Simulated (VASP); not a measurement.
Crystal: Ba3AsN.

```
Ba As N
1.0
     5.48759    0.00000    0.00000
     0.00000    5.48759    0.00000
     0.00000    0.00000    5.48759
Ba As N
3 1 1
Direct
  0.00000 0.50000 0.50000
  0.50000 0.00000 0.50000
  0.50000 0.50000 0.00000
  0.00000 0.00000 0.00000
  0.50000 0.50000 0.50000
```

| Property | Result |
| --- | --- |
| Program | VASP 6.6.1 |
| Task | relaxation of cell and atoms |
| Functional | LDA |
| Potentials or basis | VASP PAW LDA potentials, release 64 (Ba_sv, As, N) |
| Cutoff | 600 eV |
| k mesh | 3 × 3 × 3 |
| Occupations | gaussian, width 0.01 eV |
| Spin | no spin polarisation |

At the start: pressure -3.2 GPa; volume 33.05 Å³/atom.

**Question.** Where does the relaxation end?

**Answer.** Over 3 steps the energy falls by 28.8 meV/atom and the volume is 30.40 Å³/atom (-8.0 %); space group Pm-3m (No. 221, to 0.1 Å) before and after.

Step by step:
```tsv
step	energy change (eV)	largest force (eV/Å)	pressure (GPa)	volume (Å³)
1	0.0000	0.0000	-3.17	165.25
2	-0.1401	0.0000	0.63	150.09
3	-0.1439	0.0000	0.02	151.99
```

Final structure:
```
Ba As N
1.0
     5.33665    0.00000    0.00000
     0.00000    5.33665    0.00000
     0.00000    0.00000    5.33665
Ba As N
3 1 1
Direct
  0.00000 0.50000 0.50000
  0.50000 0.00000 0.50000
  0.50000 0.50000 0.00000
  0.00000 0.00000 0.00000
  0.50000 0.50000 0.50000
```

Caveat: the k points lie up to 0.39 Å⁻¹ apart in the final cell.

Time and hardware: the LDA cell relaxation behind this (5 atoms in its input) needed 78 s on one MPI rank of Intel Xeon 8481C. Launch command: `mpirun -np 1 vasp_std > vasp.out`. The host was shared with other jobs.
